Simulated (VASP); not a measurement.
# HfO2 (Fm-3m) in VASP: further runs

Aim: see how the results for HfO2 move with the level of theory and the settings. Levels: HSE06, PBE-based screened hybrid with 15 % exact exchange, r2SCAN. Tasks: single point.

Program: VASP 6.6.1. These are calculated values, not measurements. Logs are shortened: lines on timing, memory, paths and dates and some standing lists are left out, and cuts for length are marked.

## Step 1: The cell of the first run

The structure is cubic, space group Fm-3m (No. 225). Conventional cell: a = 5.058 Å, b = 5.058 Å, c = 5.058 Å, α = 90.00°, β = 90.00°, γ = 90.00°. Hf (site symmetry m-3m) has 8 O at 2.19 Å within 2.9 Å. O (site symmetry -43m) has 4 Hf at 2.19 Å and 6 O at 2.53 Å within 2.9 Å.

## Step 2: Single point, HSE06

POSCAR

```
HfO2
1.0
    0.0000000000      2.5291823190      2.5291823190
    2.5291823190      0.0000000000      2.5291823190
    2.5291823190      2.5291823190      0.0000000000
Hf O
1 2
Direct
    0.0000000000      0.0000000000      0.0000000000
    0.2500000000      0.2500000000      0.2500000000
    0.7500000000      0.7500000000      0.7500000000
```

INCAR.step1

```
SYSTEM = HfO2
ALGO = Normal ; EDIFF = 1E-5
ENCUT = 520 ; GGA = PE
ISIF = 2 ; ISMEAR = 0
LASPH = .True. ; LCHARG = .False.
LREAL = .False. ; LWAVE = .True.
NBANDS = 18 ; NELM = 80
PREC = Accurate ; SIGMA = 0.01
```

INCAR.step2

```
SYSTEM = HfO2
ALGO = Normal ; EDIFF = 1E-6
ENCUT = 520 ; GGA = PE
HFSCREEN = 0.2079 ; ISIF = 2
ISMEAR = 0 ; ISTART = 1
LASPH = .True. ; LCHARG = .False.
LHFCALC = .True. ; LREAL = .False.
LWAVE = .False. ; NBANDS = 18
NELM = 80 ; PREC = Accurate
PRECFOCK = Normal ; SIGMA = 0.01
```

KPOINTS

```
k-points
0
Gamma
  4 4 4
  0 0 0
```

Potentials or basis: VASP PAW PBE potentials, release 64 (Hf_pv, O).

Command:

```sh
$ cat potpaw_PBE.64/Hf_pv/POTCAR potpaw_PBE.64/O/POTCAR > POTCAR
$ cp INCAR.step1 INCAR
$ mpirun -np 1 vasp_std > vasp.out
$ cp INCAR.step2 INCAR
$ mpirun -np 1 vasp_std > vasp.out
```

OUTCAR:

```text
SYSTEM = HfO2
   EDIFF = 1E-6
   ENCUT = 520
   GGA = PE
   HFSCREEN = 0.2079
   ISIF = 2
   ISMEAR = 0
   ISTART = 1
   LASPH = .True.
   LHFCALC = .True.
   LREAL = .False.
   NELM = 80
   PREC = Accurate
   PRECFOCK = Normal

 ion  position               nearest neighbor table
   1  0.000  0.000  0.000-   3 2.19   3 2.19   3 2.19   2 2.19   2 2.19   2 2.19   3 2.19   2 2.19

   2  0.250  0.250  0.250-   1 2.19   1 2.19   1 2.19   1 2.19
   3  0.750  0.750  0.750-   1 2.19   1 2.19   1 2.19   1 2.19

  LATTYP: Found a face centered cubic cell.
 ALAT       =     5.0583646380

  Lattice vectors:

 A1 = (   0.0000000000,   2.5291823190,   2.5291823190)
 A2 = (   2.5291823190,   0.0000000000,   2.5291823190)
 A3 = (   2.5291823190,   2.5291823190,   0.0000000000)

Analysis of symmetry for initial positions (statically):
=====================================================================
 Subroutine PRICEL returns:
 Original cell was already a primitive cell.

 Routine SETGRP: Setting up the symmetry group for a
 face centered cubic supercell.

 Subroutine GETGRP returns: Found 48 space group operations
 (whereof 48 operations were pure point group operations)
 out of a pool of 48 trial point group operations.

The static configuration has the point symmetry O_h .

Analysis of symmetry for dynamics (positions and initial velocities):
=====================================================================
 Subroutine PRICEL returns:
 Original cell was already a primitive cell.

 Routine SETGRP: Setting up the symmetry group for a
 face centered cubic supercell.

 Subroutine GETGRP returns: Found 48 space group operations
 (whereof 48 operations were pure point group operations)
 out of a pool of 48 trial point group operations.

The dynamic configuration has the point symmetry O_h .

 Subroutine INISYM returns: Found 48 space group operations
 (whereof 48 operations are pure point group operations),
 and found     1 'primitive' translations

----------------------------------------------------------------------------------------

                                     Primitive cell

  volume of cell :      32.3572

  direct lattice vectors                    reciprocal lattice vectors
     0.000000000  2.529182319  2.529182319    -0.197692351  0.197692351  0.197692351
     2.529182319  0.000000000  2.529182319     0.197692351 -0.197692351  0.197692351
     2.529182319  2.529182319  0.000000000     0.197692351  0.197692351 -0.197692351

  length of vectors
     3.576803937  3.576803937  3.576803937     0.342413197  0.342413197  0.342413197

  position of ions in fractional coordinates (direct lattice)
     0.000000000  0.000000000  0.000000000
     0.250000000  0.250000000  0.250000000
     0.750000000  0.750000000  0.750000000

  ion indices of the primitive-cell ions
   primitive index   ion index
                 1           1
                 2           2
                 3           3

----------------------------------------------------------------------------------------

 KPOINTS: k-points

Automatic generation of k-mesh.
 Grid dimensions read from file:
 generate k-points for:    4    4    4

 Generating k-lattice:

  Cartesian coordinates                     Fractional coordinates (reciprocal lattice)
    -0.049423088  0.049423088  0.049423088     0.250000000  0.000000000  0.000000000
     0.049423088 -0.049423088  0.049423088     0.000000000  0.250000000  0.000000000
     0.049423088  0.049423088 -0.049423088     0.000000000  0.000000000  0.250000000

  Length of vectors
     0.085603299  0.085603299  0.085603299

  Shift w.r.t. Gamma in fractional coordinates (k-lattice)
     0.000000000  0.000000000  0.000000000

 Subroutine IBZKPT returns following result:
 ===========================================

 Found      8 irreducible k-points:

 Following reciprocal coordinates:
            Coordinates               Weight
  0.000000  0.000000  0.000000      1.000000
  0.250000  0.000000  0.000000      8.000000
  0.500000  0.000000  0.000000      4.000000
  0.250000  0.250000  0.000000      6.000000
  0.500000  0.250000  0.000000     24.000000
 -0.250000  0.250000  0.000000     12.000000
  0.500000  0.500000  0.000000      3.000000
 -0.250000  0.500000  0.250000      6.000000
   k-points           NKPTS =      8   k-points in BZ     NKDIM =     64   number of bands    NBANDS=     18
   number of dos      NEDOS =    301   number of ions     NIONS =      3
   total plane-waves  NPLWV =  21952
   dimension x,y,z NGX =    28 NGY =   28 NGZ =   28
   dimension x,y,z NGXF=    56 NGYF=   56 NGZF=   56
   ions per type =               1   2
   NGX,Y,Z   is equivalent  to a cutoff of  13.01, 13.01, 13.01 a.u.
   NGXF,Y,Z  is equivalent  to a cutoff of  26.03, 26.03, 26.03 a.u.
 SYSTEM =  HfO2
   PREC   = accura    normal or accurate (medium, high low for compatibility)
   ISTART =      1    job   : 0-new  1-cont  2-samecut
   ICHARG =      0    charge: 1-file 2-atom 10-const
   ISPIN  =      1    spin polarized calculation?
   LNONCOLLINEAR =      F non collinear calculations
   LSORBIT =      F    spin-orbit coupling
   LASPH  =      T    aspherical Exc in radial PAW
   ENCUT  =  520.0 eV  38.22 Ry    6.18 a.u.   6.65  6.65  6.65*2*pi/ulx,y,z
   NELM   =     80;   NELMIN=  2; NELMDL=  0     # of ELM steps
   EDIFF  = 0.1E-05   stopping-criterion for ELM
   LREAL  =      F    real-space projection
   EDIFFG = 0.1E-04   stopping-criterion for IOM
   NSW    =      0    number of steps for IOM
   IBRION =     -1    ionic relax: 0-MD 1-quasi-New 2-CG
   NFREE  =      0    steps in history (QN), initial steepest desc. (CG)
   ISIF   =      2    stress and relaxation
   ISYM   =      3    0-nonsym 1-usesym 2-fastsym
   POTIM  = 0.5000    time-step for ionic-motion
   TEBEG  =    0.0;   TEEND  =   0.0 temperature during run
   PSTRESS=    0.0 pullay stress
   NELECT =      22.0000    total number of electrons
   NUPDOWN=      -1.0000    fix difference up-down
   EMIN   =  10.00;   EMAX   =-10.00  energy-range for DOS
   EFERMI =   0.00;   METHOD = LEGACY
   ISMEAR =     0;   SIGMA  =   0.01  broadening in eV -4-tet -1-fermi 0-gaus
   EFERMI_NEDOS =   21; number of points for ismear=-14 and -15
   IALGO  =     38    algorithm
   IMIX   =      1    mixing-type and parameters
     AMIX     =   0.40;   BMIX     =  1.00
     AMIX_MAG =   1.60;   BMIX_MAG =  1.00
  volume/ion in A,a.u.               =      10.79        72.79
  Fermi-wavevector in a.u.,A,eV,Ry     =   1.439546  2.720348 28.195259  2.072293
  Thomas-Fermi vector in A             =   2.558390
   LORBIT       =      0    0 simple, 1 ext, 2 COOP (PROOUT), +10 PAW based schemes
   GGA     = PE    functional components
   LHFCALC =     T    Hartree Fock is set to
   PRECFOCK=normal    Normal, Fast or Accurate (Low or Medium for compatibility)
   ENCUT4O =  -1.0   cutoff for four orbital integrals eV
   NKREDX  =     1    reduce k-point grid by
   NKREDY  =     1    reduce k-point grid by
   NKREDZ  =     1    reduce k-point grid by
   AEXX    =    0.2500 exact exchange contribution
   HFSCREEN=    0.2079 screening length (either q_TF or 0.3 A-1)
   HFSCREENC=   0.2079 screening length for correlation (either q_TF or 0.3 A-1)
   ENCUTFOCK=  -1.0 apply spherical cutoff to Coloumb kernel
   IVDW    =     0    specifies the selected vdW correction
   LEPSILON=     F    determine dielectric tensor
   LRPA    =     F    only Hartree local field effects (RPA)
 non-spin polarized calculation
 Gauss-broadening in eV      SIGMA  =   0.01
  energy-cutoff  :      520.00
  volume of cell :       32.36
 maximum number of plane-waves:       893
 NGX is ok and might be reduce to    28
  NGX = 20; NGY = 20; NGZ = 20

 number of electron      21.9999992 magnetization

 Free energy of the ion-electron system (eV)
  ---------------------------------------------------
  ext. energy  EPLUGINS =         0.00000000
  ---------------------------------------------------
  free energy    TOTEN  =       -36.26071882 eV

  energy without entropy =      -36.26071882  energy(sigma->0) =      -36.26071882

 E-fermi :   3.4496     XC(G=0):  -9.7259

 val. band max:        3.2928261989   @ k =   0.5000   0.5000   0.0000
 cond. band min:       8.6575888234   @ k =   0.5000   0.5000   0.0000
 fundamental gap:      5.3647626245
 Fermi energy:         3.4496433670

 k-point     1 :       0.0000    0.0000    0.0000
  band No.  band energies     occupation
      1     -27.8777      2.00000
      2     -27.8777      2.00000
      3     -27.8777      2.00000
      4     -17.2032      2.00000
      5     -13.9657      2.00000
      6      -2.5350      2.00000
[... 10 lines left out ...]
     17      15.7562      0.00000
     18      18.9271      0.00000

 k-point     2 :       0.2500    0.0000    0.0000
  band No.  band energies     occupation
      1     -28.1568      2.00000
      2     -27.9093      2.00000
      3     -27.9093      2.00000
      4     -16.4314      2.00000
      5     -14.5083      2.00000
      6      -1.9597      2.00000
[... 10 lines left out ...]
     17      14.9122      0.00000
     18      17.9246      0.00000

 k-point     3 :       0.5000    0.0000    0.0000
  band No.  band energies     occupation
      1     -28.4120      2.00000
      2     -27.9407      2.00000
      3     -27.9407      2.00000
      4     -15.8962      2.00000
      5     -14.6543      2.00000
      6      -1.3746      2.00000
[... 10 lines left out ...]
     17      14.6222      0.00000
     18      18.0252      0.00000

 k-point     4 :       0.2500    0.2500    0.0000
  band No.  band energies     occupation
      1     -28.1764      2.00000
      2     -27.9555      2.00000
      3     -27.9555      2.00000
      4     -16.0949      2.00000
      5     -14.7321      2.00000
      6      -1.8100      2.00000
[... 10 lines left out ...]
     17      14.2742      0.00000
     18      18.7780      0.00000

 k-point     5 :       0.5000    0.2500    0.0000
  band No.  band energies     occupation
      1     -28.3392      2.00000
      2     -28.0832      2.00000
      3     -27.9865      2.00000
      4     -15.4046      2.00000
      5     -14.9592      2.00000
      6      -2.4042      2.00000
[... 10 lines left out ...]
     17      16.2983      0.00000
     18      18.8660      0.00000

 k-point     6 :      -0.2500    0.2500    0.0000
  band No.  band energies     occupation
      1     -28.2630      2.00000
      2     -28.1011      2.00000
      3     -27.9406      2.00000
      4     -15.6229      2.00000
      5     -14.9123      2.00000
      6      -2.0919      2.00000
[... 10 lines left out ...]
     17      16.0895      0.00000
     18      18.4855      0.00000

 k-point     7 :       0.5000    0.5000    0.0000
  band No.  band energies     occupation
      1     -28.4420      2.00000
      2     -28.0318      2.00000
      3     -28.0318      2.00000
      4     -15.3538      2.00000
      5     -14.8193      2.00000
      6      -3.6982      2.00000
[... 10 lines left out ...]
     17      18.4123      0.00000
     18      18.9277      0.00000

 k-point     8 :      -0.2500    0.5000    0.2500
  band No.  band energies     occupation
      1     -28.2423      2.00000
      2     -28.2423      2.00000
      3     -28.0340      2.00000
      4     -15.0790      2.00000
      5     -15.0790      2.00000
      6      -2.4684      2.00000
[... 10 lines left out ...]
     17      18.0130      0.00000
     18      18.9248      0.00000

------------------------ aborting loop because EDIFF is reached ----------------------------------------

  FORCE on cell =-STRESS in cart. coord.  units (eV):
  Direction    XX          YY          ZZ          XY          YZ          ZX
  --------------------------------------------------------------------------------------
  -------------------------------------------------------------------------------------
  Total       -1.0687813     -1.0687813     -1.0687813      0.0000000      0.0000000      0.0000000
  in kB      -52.9211170    -52.9211170    -52.9211170      0.0000000      0.0000000      0.0000000
  external PRESSURE =     -52.9211170 kB  Pullay stress =       0.0000000 kB

 VOLUME and BASIS-vectors are now :
 -----------------------------------------------------------------------------
  energy-cutoff  :      520.00
  volume of cell :       32.36
      direct lattice vectors                 reciprocal lattice vectors
     0.000000000  2.529182319  2.529182319    -0.197692351  0.197692351  0.197692351
     2.529182319  0.000000000  2.529182319     0.197692351 -0.197692351  0.197692351
     2.529182319  2.529182319  0.000000000     0.197692351  0.197692351 -0.197692351

 POSITION                                       TOTAL-FORCE (eV/Angst)
 -----------------------------------------------------------------------------------
      0.00000      0.00000      0.00000         0.000000      0.000000     -0.000000
      1.26459      1.26459      1.26459         0.000000      0.000000      0.000000
      3.79377      3.79377      3.79377        -0.000000     -0.000000     -0.000000
 -----------------------------------------------------------------------------------
    total drift:                               -0.000004     -0.000006     -0.000005

  FREE ENERGIE OF THE ION-ELECTRON SYSTEM (eV)
  ---------------------------------------------------
  free  energy   TOTEN  =       -36.2607188188 eV

  energy  without entropy=      -36.2607188188  energy(sigma->0) =      -36.26071882
```

Wall time 6.7 min (1 thread of Intel Xeon Platinum 8259CL at 2.50GHz (Skylake/Cascade Lake), shared host); peak memory 0.26 GiB.

Results:

```
Free energy            : -36.2607 eV
Pressure               : -5.3 GPa
Band gap on the k mesh : 5.36 eV
```

Levels at points of the mesh, in eV from the valence-band top:
```
           k point  band 8  band 9  band 10  band 11  band 12  band 13  band 14  band 15
(0.00, 0.00, 0.00)   -5.83   -0.67    -0.67    -0.67     5.49     5.49     7.47    12.46
(0.50, 0.00, 0.00)   -3.31   -2.97    -2.03    -2.03     6.27     6.27     8.73    10.72
(0.50, 0.50, 0.00)   -3.81   -1.66    -1.66     0.00     5.36     7.30     8.36     9.95
```

Caveat: the k points lie up to 0.54 Å⁻¹ apart; the PAW data sets were made with another functional, which shifts forces and pressure a little; spin-orbit coupling is left out, which moves the levels of the heavy elements.

[end of part 1 of 3]
